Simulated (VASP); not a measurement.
Ba2NaSnO6:

```
CELL_PARAMETERS angstrom
0.00000 4.25577 4.25577
4.25577 0.00000 4.25577
4.25577 4.25577 0.00000
ATOMIC_POSITIONS crystal
Ba 0.25000 0.25000 0.25000
Ba 0.75000 0.75000 0.75000
O 0.77440 0.22560 0.22560
O 0.22560 0.77440 0.22560
O 0.22560 0.77440 0.77440
O 0.77440 0.22560 0.77440
O 0.22560 0.22560 0.77440
O 0.77440 0.77440 0.22560
Na 0.50000 0.50000 0.50000
Sn 0.00000 0.00000 0.00000
```

Base run:

* Program: VASP 6.6.1
* Functional: revPBE
* Potentials or basis: VASP PAW PBE potentials, release 64 (Ba_sv, O, Na_pv, Sn_d)
* Cutoff: 600 eV
* k mesh: 4 × 4 × 4
* Occupations: fermi-dirac, width 0.1 eV
* Spin: no spin polarisation

Its results: band gap on the k mesh zero (an odd number of electrons rules out a gap without spin polarisation); pressure 14.0 GPa; largest force 3.270 eV/Å.

Q: The run is repeated on the same cell with these changes: functional from revPBE to PBE. What comes out?

A: Band gap on the k mesh zero (an odd number of electrons rules out a gap without spin polarisation); pressure 11.4 GPa; largest force 3.201 eV/Å.

PBE binds more tightly than revPBE, so the same cell stands under less pressure.

Caveats: the cell stands under pressure; spin-orbit coupling is left out, which moves the levels of the heavy elements; an odd number of electrons without spin polarisation forces a metal; a magnetic or distorted state may lie lower; the PAW data sets were made with another functional, which shifts forces and pressure a little (at least some runs).

Wall-clock times with 10 atoms in the input: PBE single point, 97 s; revPBE single point, 1.8 min. They ran on one MPI rank of Intel Xeon 8481C. Launch command: `mpirun -np 1 vasp_std > vasp.out`. Each time covers all that its run computed. The hosts were shared, so the times are rough.
